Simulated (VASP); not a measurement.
Here is a VASP 6.6.1 calculation.

The input INCAR:

```
SYSTEM = CoO
PREC = Accurate ; ENCUT = 600
EDIFF = 1E-8 ; ISMEAR = 0
SIGMA = 0.02 ; LREAL = .False.
LASPH = .True. ; NELM = 200
ALGO = Normal ; ISIF = 2
LWAVE = .False. ; LCHARG = .True.
ISPIN = 2 ; MAGMOM = 2.88 0.24
LORBIT = 11 ; LMAXMIX = 4
LDAU = .True. ; LDAUTYPE = 2
LDAUL = 2 -1 ; LDAUU = 3.32 0
LDAUJ = 0 0 ; LDAUPRINT = 1
GGA = PE ; NBANDS = 18
IBRION = 6 ; NFREE = 2
POTIM = 0.015 ; NSW = 1
GGA_COMPAT = .False.
```

File KPOINTS:

```
regular mesh
0
Gamma
  3 3 3
  0 0 0
```

Contents of POSCAR:

```
CoO
1.0
    1.5369143799      0.8873379309      2.4734269504
   -1.5369143799      0.8873379309      2.4734269504
    0.0000000000     -1.7746758619      2.4734269504
Co O
1 1
Direct
    0.0000000000      0.0000000000      0.0000000000
    0.5000000000      0.5000000000      0.5000000000
```

Potentials or basis: VASP PAW PBE potentials, release 64 (Co, O).

Command:

```bash
$ cat potpaw_PBE.64/Co/POTCAR potpaw_PBE.64/O/POTCAR > POTCAR
$ mpirun -np 1 vasp_std > vasp.out
```

(1) Predict the highest phonon frequency at Γ, LO-TO splitting left out.

(2) Estimate the site moments.

(3) Predict the net moment.

Answers

(1) 246 cm⁻¹.

(2) Co +2.72; O +0.26 μB.

(3) 3.00 μB per cell.

Caveat: the cell stands under pressure or tension, which shifts response properties; a cell with one magnetic atom can't hold antiferromagnetic order, which such compounds often take.

Run time: the PBE+U phonon run behind this took 1.8 min of wall time on one MPI rank of AMD EPYC (Zen 3). The host was shared with other jobs, which can slow a run.
